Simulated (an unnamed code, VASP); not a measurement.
**TePt: VASP beside the unnamed code**

```
Te Pt
1.0
     4.22315    0.00000    0.00000
    -2.11157    3.65735    0.00000
     0.05542    0.00000    5.54165
Te Pt
2 2
Direct
  0.33333 0.66667 0.25000
  0.66667 0.33333 0.75000
  0.00000 0.00000 0.00000
  0.00000 0.00000 0.50000
```

Change from the starting cell: shear of c along a, cell held, atoms relaxed: +1.0 %.

Alike in both runs: functional PBEsol; k mesh 12 × 12 × 10; occupations gaussian, width 0.1 eV; no spin polarisation.

The unnamed code relaxed the structure, and its values are those at the end. VASP's run is a single point on that final structure, the one shown.

```csv
,VASP,unnamed code
version,VASP 6.6.1,unnamed code
potentials or method,"VASP PAW PBE potentials, release 64 (Te, Pt), cutoff 520 eV","scalar-relativistic, plane waves, PAW"
valence electrons in the cell,32,68
```

```csv
,VASP,unnamed code,unnamed code less VASP
gap on the k mesh at the Fermi level (eV),none,none,-
pressure (GPa),-0.1,0.0,+0.13
```

VASP's potentials were made for PBE, not for PBEsol. A gap of «none» marks a metal or a gap that the smearing closes. With one functional, cell and mesh, what is left measures potentials, basis and numerics. VASP's potentials hold 32 valence electrons a cell and the unnamed code's 68, so a difference there can come from the potentials and not from the codes. The unnamed code's warnings: stress scf threshold loose.

Neither program's run includes spin-orbit coupling.

Cost of the runs:

|  | VASP | unnamed code |
| --- | --- | --- |
| wall time | not given | 96 s |
| run on | 1 core | 1 thread |
| processor | AMD EPYC 7R13 | Arm Neoverse V2 |
| launch command | `mpirun -np 1 vasp_std > vasp.out` | `dft run input.yaml --threads 1 --pin off --max-ram 2560MiB --backend cpu --events-out ev --progress --plain --runs-dir out` |

Each run was timed once on a shared host, so it is rough. The unnamed code's time covers its whole relaxation, of 2 steps. The unnamed code was a development build. These times show the scale of the cost.
